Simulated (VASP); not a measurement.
Write the native input for VASP 6.6.1 that does the following.

* Task: single point
* Functional: LDA
* Potentials or basis: VASP PAW LDA potentials, release 64 (Sn_d, S, Te)
* Cutoff: 520 eV
* k mesh: 12 × 12 × 1
* Occupations: fermi-dirac, width 0.02 eV
* Spin: no spin polarisation
* Dipole correction: yes
* Further INCAR settings: ALGO = Normal; EDIFF = 1e-06; NBANDS = 20

The structure of SnTeS lies in POSCAR:

```
SnTeS
1.0
    3.8970270274      0.0000000000      0.0000000000
   -1.9485135137      3.3749244050      0.0000000000
    0.0000000000      0.0000000000     30.1487448496
Sn S Te
1 1 1
Direct
    0.0000000000      0.0000000000      0.3031133519
    0.3333333333      0.6666666667      0.3496326583
    0.6666666667      0.3333333333      0.2428136602
```

The input as run:

INCAR

```
PREC = Accurate ; ENCUT = 520
EDIFF = 1E-6 ; ISMEAR = -1
SIGMA = 0.02 ; LREAL = False
LASPH = True ; NELM = 60
ALGO = Normal ; ISIF = 2
LWAVE = False ; LCHARG = False
LDIPOL = True ; IDIPOL = 3
DIPOL = 0.5 0.5 0.299 ; NBANDS = 20
```

KPOINTS

```
regular mesh
0
Gamma
  12 12 1
```

Potentials or basis: VASP PAW LDA potentials, release 64 (Sn_d, S, Te).

The run is started by

```bash
$ cat potpaw_LDA.64/Sn_d/POTCAR potpaw_LDA.64/S/POTCAR potpaw_LDA.64/Te/POTCAR > POTCAR
$ mpirun -np 1 vasp_std > vasp.out
```

It gave:

```json
{"Largest force": "0.231 eV/Å", "Band gap on the k mesh": "zero (bands 13 and 14 overlap by 0.31 eV)"}
```

Caveat: spin-orbit coupling is left out, which moves the levels of the heavy elements.

Wall time 6.2 min on 1 thread of Intel Xeon 8259CL, on a shared host, peak memory 0.47 GiB.
